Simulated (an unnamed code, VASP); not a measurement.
## Se in VASP and in the unnamed code

```
CELL_PARAMETERS angstrom
2.76947 0.00000 0.00000
0.00000 2.76947 0.00000
0.00000 0.00000 2.76947
ATOMIC_POSITIONS crystal
Se 0.00000 0.00000 0.00000
```

Alike in both runs: functional LDA; k mesh 11 × 11 × 11; occupations fermi-dirac, width 0.1 eV; no spin polarisation.

The unnamed code relaxed the structure, and its values are those at the end. VASP's run is a single point on that final structure, the one shown.

|  | VASP | unnamed code |
| --- | --- | --- |
| version | VASP 6.6.1 | unnamed code |
| potentials or method | VASP PAW LDA potentials, release 64 (Se), cutoff 520 eV | plane waves (420 eV) with PAW, scalar-relativistic |
| valence electrons in the cell | 6 | 16 |

|  | VASP | unnamed code | unnamed code less VASP |
| --- | --- | --- | --- |
| pressure (GPa) | 0.1 | 0.0 | -0.18 |

LDA's correlation is that of Perdew and Zunger in VASP and of Perdew and Wang (1992) in the unnamed code. VASP's potentials hold 6 valence electrons a cell and the unnamed code's 16, so a difference there can come from the potentials and not from the codes.
